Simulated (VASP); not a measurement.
# SrO in VASP: notebook

SrO is run at these levels: PBE exchange alone, BLYP+D3(BJ); tasks: single point.

Everything below comes from runs of VASP 6.6.1. Logs are shortened: lines on timing, memory, paths and dates and some standing lists are left out, and cuts for length are marked.

## (1) The cell of the first run

The typed cell holds 2 atoms: a = 3.629 Å, b = 3.629 Å, c = 3.629 Å, α = 60.00°, β = 60.00°, γ = 60.00°.

## (2) Single point, PBE exchange alone

INCAR reads:

```
  AGGAC = 0.0
  ALDAC = 0.0
  ALGO = Normal
  EDIFF = 1E-7
  ENCUT = 520
  GGA = PE
  ISIF = 2
  ISMEAR = -1
  LASPH = T
  LCHARG = F
  LREAL = F
  LWAVE = F
  NBANDS = 15
  NELM = 60
  PREC = Accurate
  SIGMA = 0.025
```

KPOINTS reads:

```
k-points
0
Gamma
  7 7 7
```

POSCAR reads:

```
SrO
1.0
    0.0000000000      2.5663000000      2.5663000000
    2.5663000000      0.0000000000      2.5663000000
    2.5663000000      2.5663000000      0.0000000000
Sr O
1 1
Direct
    0.5014436817      0.4995413504      0.4943476234
    0.0014893183     -0.0004053504     -0.0056846234
```

Potentials or basis: VASP PAW PBE potentials, release 64 (Sr_sv, O).

Launch:

```bash
cat potpaw_PBE.64/Sr_sv/POTCAR potpaw_PBE.64/O/POTCAR > POTCAR
mpirun -np 1 vasp_std > vasp.out
```

OUTCAR:

```text
EDIFF = 1E-7
   ENCUT = 520
   GGA = PE
   ISIF = 2
   ISMEAR = -1
   LASPH = T
   LREAL = F
   NELM = 60
   PREC = Accurate

 ion  position               nearest neighbor table
   1  0.501  0.500  0.494-   2 2.57   2 2.57   2 2.57   2 2.57   2 2.57   2 2.57
   2  0.001  1.000  0.994-   1 2.57   1 2.57   1 2.57   1 2.57   1 2.57   1 2.57

  LATTYP: Found a face centered cubic cell.
 ALAT       =     5.1326000000

  Lattice vectors:

 A1 = (   0.0000000000,   2.5663000000,   2.5663000000)
 A2 = (   2.5663000000,   0.0000000000,   2.5663000000)
 A3 = (   2.5663000000,   2.5663000000,   0.0000000000)

Analysis of symmetry for initial positions (statically):
=====================================================================
 Subroutine PRICEL returns:
 Original cell was already a primitive cell.

 Routine SETGRP: Setting up the symmetry group for a
 face centered cubic supercell.

 Subroutine GETGRP returns: Found  2 space group operations
 (whereof  1 operations were pure point group operations)
 out of a pool of 48 trial point group operations.

The static configuration has the point symmetry C_1 .
 The point group associated with its full space group is C_1h.

Analysis of symmetry for dynamics (positions and initial velocities):
=====================================================================
 Subroutine PRICEL returns:
 Original cell was already a primitive cell.

 Routine SETGRP: Setting up the symmetry group for a
 face centered cubic supercell.

 Subroutine GETGRP returns: Found  2 space group operations
 (whereof  1 operations were pure point group operations)
 out of a pool of 48 trial point group operations.

The dynamic configuration has the point symmetry C_1 .
 The point group associated with its full space group is C_1h.

 Subroutine INISYM returns: Found  2 space group operations
 (whereof  1 operations are pure point group operations),
 and found     1 'primitive' translations

----------------------------------------------------------------------------------------

                                     Primitive cell

  volume of cell :      33.8028

  direct lattice vectors                    reciprocal lattice vectors
     0.000000000  2.566300000  2.566300000    -0.194833028  0.194833028  0.194833028
     2.566300000  0.000000000  2.566300000     0.194833028 -0.194833028  0.194833028
     2.566300000  2.566300000  0.000000000     0.194833028  0.194833028 -0.194833028

  length of vectors
     3.629296265  3.629296265  3.629296265     0.337460704  0.337460704  0.337460704

  position of ions in fractional coordinates (direct lattice)
     0.501443682  0.499541350  0.494347623
     0.001489318  0.999594650  0.994315377

  ion indices of the primitive-cell ions
   primitive index   ion index
                 1           1
                 2           2

----------------------------------------------------------------------------------------

 KPOINTS: k-points

Automatic generation of k-mesh.
 Grid dimensions read from file:
 generate k-points for:    7    7    7

 Generating k-lattice:

  Cartesian coordinates                     Fractional coordinates (reciprocal lattice)
    -0.027833290  0.027833290  0.027833290     0.142857143  0.000000000  0.000000000
     0.027833290 -0.027833290  0.027833290     0.000000000  0.142857143  0.000000000
     0.027833290  0.027833290 -0.027833290     0.000000000  0.000000000  0.142857143

  Length of vectors
     0.048208672  0.048208672  0.048208672

  Shift w.r.t. Gamma in fractional coordinates (k-lattice)
     0.000000000  0.000000000  0.000000000

 Subroutine IBZKPT returns following result:
 ===========================================

 Found    100 irreducible k-points:

 Following reciprocal coordinates:
            Coordinates               Weight
  0.000000  0.000000  0.000000      1.000000
  0.142857  0.000000  0.000000      4.000000
  0.000000  0.000000  0.142857      2.000000
  0.142857  0.142857  0.142857      2.000000
  0.285714  0.000000  0.000000      4.000000
  0.000000  0.000000  0.285714      2.000000
[... 16 lines left out ...]
  0.142857  0.142857 -0.285714      2.000000
  0.428571  0.285714  0.428571      4.000000
 [... further k-points ...]
   k-points           NKPTS =    100   k-points in BZ     NKDIM =    100   number of bands    NBANDS=     15
   number of dos      NEDOS =    301   number of ions     NIONS =      2
   total plane-waves  NPLWV =  21952
   dimension x,y,z NGX =    28 NGY =   28 NGZ =   28
   dimension x,y,z NGXF=    56 NGYF=   56 NGZF=   56
   ions per type =               1   1
   NGX,Y,Z   is equivalent  to a cutoff of  12.83, 12.83, 12.83 a.u.
   NGXF,Y,Z  is equivalent  to a cutoff of  25.65, 25.65, 25.65 a.u.
 SYSTEM =  unknown system
   PREC   = accura    normal or accurate (medium, high low for compatibility)
   ISTART =      0    job   : 0-new  1-cont  2-samecut
   ICHARG =      2    charge: 1-file 2-atom 10-const
   ISPIN  =      1    spin polarized calculation?
   LNONCOLLINEAR =      F non collinear calculations
   LSORBIT =      F    spin-orbit coupling
   LASPH  =      T    aspherical Exc in radial PAW
   ENCUT  =  520.0 eV  38.22 Ry    6.18 a.u.   6.75  6.75  6.75*2*pi/ulx,y,z
   NELM   =     60;   NELMIN=  2; NELMDL= -5     # of ELM steps
   EDIFF  = 0.1E-06   stopping-criterion for ELM
   LREAL  =      F    real-space projection
   EDIFFG = 0.1E-05   stopping-criterion for IOM
   NSW    =      0    number of steps for IOM
   IBRION =     -1    ionic relax: 0-MD 1-quasi-New 2-CG
   NFREE  =      0    steps in history (QN), initial steepest desc. (CG)
   ISIF   =      2    stress and relaxation
   ISYM   =      2    0-nonsym 1-usesym 2-fastsym
   POTIM  = 0.5000    time-step for ionic-motion
   TEBEG  =    0.0;   TEEND  =   0.0 temperature during run
   PSTRESS=    0.0 pullay stress
   NELECT =      16.0000    total number of electrons
   NUPDOWN=      -1.0000    fix difference up-down
   EMIN   =  10.00;   EMAX   =-10.00  energy-range for DOS
   EFERMI =   0.00;   METHOD = LEGACY
   ISMEAR =    -1;   SIGMA  =   0.03  broadening in eV -4-tet -1-fermi 0-gaus
   EFERMI_NEDOS =   21; number of points for ismear=-14 and -15
   IALGO  =     38    algorithm
   IMIX   =      4    mixing-type and parameters
     AMIX     =   0.40;   BMIX     =  1.00
     AMIX_MAG =   1.60;   BMIX_MAG =  1.00
  volume/ion in A,a.u.               =      16.90       114.06
  Fermi-wavevector in a.u.,A,eV,Ry     =   1.275843  2.410995 22.147245  1.627777
  Thomas-Fermi vector in A             =   2.408533
   LORBIT       =      0    0 simple, 1 ext, 2 COOP (PROOUT), +10 PAW based schemes
   GGA     = PE    functional components
   LHFCALC =     F    Hartree Fock is set to
   AEXX    =    0.0000 exact exchange contribution
   IVDW    =     0    specifies the selected vdW correction
   LEPSILON=     F    determine dielectric tensor
   LRPA    =     F    only Hartree local field effects (RPA)
 non-spin polarized calculation
  energy-cutoff  :      520.00
  volume of cell :       33.80
 maximum number of plane-waves:       941
   NGX = 13   NGY = 13   NGZ = 13

 number of electron      15.9999998 magnetization

 Free energy of the ion-electron system (eV)
  ---------------------------------------------------
  ext. energy  EPLUGINS =         0.00000000
  ---------------------------------------------------
  free energy    TOTEN  =        -9.81144090 eV

  energy without entropy =       -9.81144090  energy(sigma->0) =       -9.81144090

 E-fermi :   3.7439     XC(G=0):  -8.4413

 val. band max:        3.2018142106   @ k =   0.0000   0.0000   0.0000
 cond. band min:       6.6978583499   @ k =   0.4286   0.4286   0.0000
 fundamental gap:      3.4960441392
 Fermi energy:         3.7439143477

 k-point     1 :       0.0000    0.0000    0.0000
  band No.  band energies     occupation
      1     -29.2125      2.00000
      2     -11.8311      2.00000
      3     -10.8565      2.00000
      4     -10.8565      2.00000
      5     -10.8565      2.00000
      6       3.2018      2.00000
      7       3.2018      2.00000
      8       3.2018      2.00000
      9       7.5038      0.00000
     10       9.4392      0.00000
     11       9.4392      0.00000
     12       9.4392      0.00000
     13      11.6344      0.00000
     14      11.6344      0.00000
     15      16.3971      0.00000

 k-point     2 :       0.1429    0.0000    0.0000
  band No.  band energies     occupation
      1     -29.1866      2.00000
      2     -12.3121      2.00000
      3     -10.8721      2.00000
      4     -10.8721      2.00000
      5     -10.4376      2.00000
      6       2.6605      2.00000
      7       2.9506      2.00000
      8       2.9506      2.00000
      9       8.3686      0.00000
     10       9.3114      0.00000
     11       9.8336      0.00000
     12       9.8336      0.00000
     13      12.1595      0.00000
     14      12.1595      0.00000
     15      17.6159      0.00000

 k-point     3 :       0.0000    0.0000    0.1429
  band No.  band energies     occupation
      1     -29.1866      2.00000
      2     -12.3121      2.00000
      3     -10.8721      2.00000
      4     -10.8721      2.00000
      5     -10.4376      2.00000
      6       2.6605      2.00000
      7       2.9506      2.00000
      8       2.9506      2.00000
      9       8.3686      0.00000
     10       9.3114      0.00000
     11       9.8336      0.00000
     12       9.8336      0.00000
     13      12.1595      0.00000
     14      12.1595      0.00000
     15      17.6159      0.00000
[... 343 lines left out ...]
 k-point    23 :       0.1429    0.1429   -0.2857
  band No.  band energies     occupation
      1     -29.0791      2.00000
      2     -13.1412      2.00000
      3     -11.0355      2.00000
      4     -11.0047      2.00000
      5      -9.8928      2.00000
      6       1.5474      2.00000
      7       2.2664      2.00000
      8       2.4278      2.00000
      9       9.0651      0.00000
     10      10.7607      0.00000
     11      12.1966      0.00000
     12      12.2651      0.00000
     13      14.1861      0.00000
     14      14.7131      0.00000
     15      18.2611      0.00000

 k-point    24 :       0.4286    0.2857    0.4286
  band No.  band energies     occupation
      1     -29.0791      2.00000
      2     -13.1412      2.00000
      3     -11.0355      2.00000
      4     -11.0047      2.00000
      5      -9.8928      2.00000
      6       1.5474      2.00000
      7       2.2665      2.00000
      8       2.4278      2.00000
      9       9.0651      0.00000
     10      10.7607      0.00000
     11      12.1966      0.00000
     12      12.2651      0.00000
     13      14.1861      0.00000
     14      14.7131      0.00000
     15      18.2611      0.00000

 [... further k-points ...]

------------------------ aborting loop because EDIFF is reached ----------------------------------------

  FORCE on cell =-STRESS in cart. coord.  units (eV):
  Direction    XX          YY          ZZ          XY          YZ          ZX
  --------------------------------------------------------------------------------------
  -------------------------------------------------------------------------------------
  Total        3.1231373      3.1231373      3.1231293     -0.0000536      0.0000159      0.0000159
  in kB      148.0298839    148.0298839    148.0295033     -0.0025398      0.0007522      0.0007522
  external PRESSURE =     148.0297571 kB  Pullay stress =       0.0000000 kB

 VOLUME and BASIS-vectors are now :
 -----------------------------------------------------------------------------
  energy-cutoff  :      520.00
  volume of cell :       33.80
      direct lattice vectors                 reciprocal lattice vectors
     0.000000000  2.566300000  2.566300000    -0.194833028  0.194833028  0.194833028
     2.566300000  0.000000000  2.566300000     0.194833028 -0.194833028  0.194833028
     2.566300000  2.566300000  0.000000000     0.194833028  0.194833028 -0.194833028

 POSITION                                       TOTAL-FORCE (eV/Angst)
 -----------------------------------------------------------------------------------
      2.55062      2.55550      2.56883         0.000211      0.000211      0.000779
      5.11697      2.55553      2.56908        -0.000211     -0.000211     -0.000779
 -----------------------------------------------------------------------------------
    total drift:                               -0.012058      0.011753      0.000043

  FREE ENERGIE OF THE ION-ELECTRON SYSTEM (eV)
  ---------------------------------------------------
  free  energy   TOTEN  =        -9.8114408977 eV

  energy  without entropy=       -9.8114408977  energy(sigma->0) =       -9.81144090
```

Wall time 22 s (1 thread of Intel Xeon 6975P-C (Granite Rapids), shared host); peak memory 0.19 GiB.

What came out:

```
Free energy            : -9.8114 eV
Pressure               : 14.8 GPa
Band gap on the k mesh : 3.50 eV (least direct gap 3.59 eV)
```

Caveat: the cell stands under pressure. A k mesh can miss the band edges.

(Continued in part 2 of 2.)
